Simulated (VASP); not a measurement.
Here is a VASP 6.6.1 calculation.

Contents of INCAR:

```
SYSTEM = In15P17
  PREC = Accurate
  ENCUT = 400
  EDIFF = 1E-6
  ISMEAR = -1
  SIGMA = 0.01
  LREAL = Auto
  LASPH = .True.
  NELM = 200
  ALGO = Normal
  ISIF = 2
  LWAVE = .False.
  LCHARG = .False.
  ISPIN = 2
  MAGMOM = 0.01 0.01 0.01 0.01 0.01 0.01 0.01 0.01 0.01 0.01 0.01 0.01 0.01 0.01 0.01 0.07 0.02 0.05 0.02 0.02 0.05 0.05 0.02 0.02 0.02 0.02 0.05 0.02 0.02 0.02 0.02 0.02
  LORBIT = 11
  NUPDOWN = 1.0
  GGA = PE
  NBANDS = 166
  NELECT = 279.0
  GGA_COMPAT = .False.
```

KPOINTS

```
Automatic mesh
0
Gamma
  1 1 1
  0 0 0
```

POSCAR

```
In15P17
1.0
   -5.9082634705      5.9082634705     -5.9082634705
    5.9082634705      5.9082634705      5.9082634705
    5.9082634705     -5.9082634705     -5.9082634705
In P
15 17
Direct
   -0.0003185321     -0.0002371248      0.0053911472
    0.0051581685      0.2501686390      0.7513498235
    0.0051538854      0.5006734645      0.5008503312
   -0.0002806305      0.7547591728      0.2504716379
    0.2501271444      0.0051110673      0.7513132182
    0.2500850659      0.5005956646      0.2558132156
    0.2501066848      0.7501707715      0.0009081800
    0.5006669506      0.0051485996      0.5008956856
    0.5006146303      0.2501544603      0.2558616233
    0.4952110398      0.4952457162     -0.0036088560
    0.4951315547      0.7455562118      0.7458921370
    0.7546667541     -0.0002867444      0.2503874018
    0.7500816614      0.2501452687      0.0008647056
    0.7456679727      0.4951823216      0.7458971665
    0.7500997607      0.7501421593      0.5008795111
    0.2501315826      0.2501595000      0.5008743874
    0.0006298776      0.0006489768      0.7537655374
    0.0226120789      0.2501836285      0.5008651587
    0.0006012921      0.5030881868      0.2513308469
   -0.0028051777      0.7477928242     -0.0015234879
    0.2502062076      0.0226872188      0.5009127520
    0.2501431724      0.2501810485      0.2733879011
    0.2501572290      0.4996790847      0.0032948423
    0.2501480834      0.7525791077      0.7504140072
    0.5030711975      0.0006605942      0.2513837675
    0.4995903709      0.2501719309      0.0032981374
    0.4776648481      0.4776129094      0.7283694879
    0.4995898301      0.7525413533      0.5008685112
    0.7476825536     -0.0027703242     -0.0015851986
    0.7526062987      0.2501730137      0.7503915696
    0.7525756340      0.4996433458      0.5008660520
    0.7477513675      0.7477884056      0.2480088761
```

Potentials or basis: VASP PAW PBE potentials, release 64 (In_d, P).

Run with:

```sh
$ cat potpaw_PBE.64/In_d/POTCAR potpaw_PBE.64/P/POTCAR > POTCAR
$ mpirun -np 1 vasp_gam > vasp.out
```

Problem. What does it give for the largest force?

Solution. 0.543 eV/Å.

Forces on the atoms (eV/Å):
```
In  -0.063 -0.079  0.062
In   0.063 -0.062 -0.077
In   0.064  0.077  0.063
In  -0.065 -0.064  0.078
In   0.079 -0.063 -0.064
In   0.078  0.063  0.063
In   0.000  0.000  0.000
In  -0.063  0.078 -0.063
In  -0.063  0.062 -0.077
In   0.063 -0.079 -0.063
In   0.064  0.065  0.079
In  -0.077 -0.064  0.063
In   0.000  0.000  0.001
In  -0.078  0.064 -0.063
In   0.000 -0.001  0.000
P    0.001 -0.001  0.000
P    0.040 -0.071 -0.041
P   -0.313  0.314 -0.314
P    0.041  0.042  0.071
P   -0.072 -0.041  0.041
P    0.313  0.313  0.313
P    0.312 -0.312 -0.313
P    0.071 -0.041 -0.042
P    0.071  0.041  0.042
P   -0.072  0.042 -0.040
P    0.040 -0.040 -0.071
P   -0.312 -0.313  0.313
P    0.041  0.071  0.040
P   -0.042 -0.041  0.071
P   -0.041  0.040 -0.072
P   -0.039  0.072 -0.040
P   -0.041 -0.070  0.041
```

Caveat: the k points lie up to 0.75 Å⁻¹ apart; the cell carries a net charge on a neutralising background, which shifts energy and pressure; the total moment is fixed, so each spin has its own Fermi level.

Timing: the PBE single point behind this (32 atoms in its input) needed 8.9 min of wall time on one MPI rank of virtual AMD Turin. The host was shared, so the time is rough.
